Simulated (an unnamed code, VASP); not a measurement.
**Sc2Al3As3: VASP beside the unnamed code**

```
CELL_PARAMETERS angstrom
3.77886 0.00000 0.00000
-1.88943 3.27259 0.00000
0.00000 0.00000 13.04756
ATOMIC_POSITIONS crystal
Sc 0.33333 0.66667 0.12033
Sc 0.66667 0.33333 0.87967
Al 0.66667 0.33333 0.64101
Al 0.00000 0.00000 0.50000
Al 0.33333 0.66667 0.35899
As 0.66667 0.33333 0.25344
As 0.33333 0.66667 0.74656
As 0.00000 0.00000 0.00000
```

Alike in both runs: functional PBE; k mesh 5 × 5 × 2; occupations gaussian, width 0.2 eV; no spin polarisation.

The unnamed code relaxed the structure, and its values are those at the end. VASP's run is a single point on that final structure, the one shown.

```csv
,VASP,unnamed code
version,VASP 6.6.1,unnamed code
potentials or method,"VASP PAW PBE potentials, release 64 (Sc_sv, Al, As)","scalar-relativistic, plane waves, PAW"
plane-wave cutoff (eV),520,420
valence electrons in the cell,46,76
```

|  | VASP | unnamed code | unnamed code less VASP |
| --- | --- | --- | --- |
| gap on the k mesh at the Fermi level (eV) | none | none | - |
| pressure (GPa) | 0.2 | 0.1 | -0.18 |
| rms of the force components (eV/Å) | 0.019 | 0.018 | -0.0007 |

A gap of «none» marks a metal or a gap that the smearing closes. VASP's potentials hold 46 valence electrons a cell and the unnamed code's 76, so a difference there can come from the potentials and not from the codes.

The k mesh is coarse, so the values compare programs but aren't converged.

Cost of the runs:

- unnamed code: 45 s of wall time on 1 thread of an Arm Neoverse V1, started by `dft run input.yaml --threads 1 --pin off --max-ram 2560MiB --backend cpu --events-out ev --progress --plain --runs-dir out`.

Each time is that of a single run on a host shared with other jobs, which can slow it. The unnamed code's time covers its whole relaxation, of 7 steps. The unnamed code was a development build.
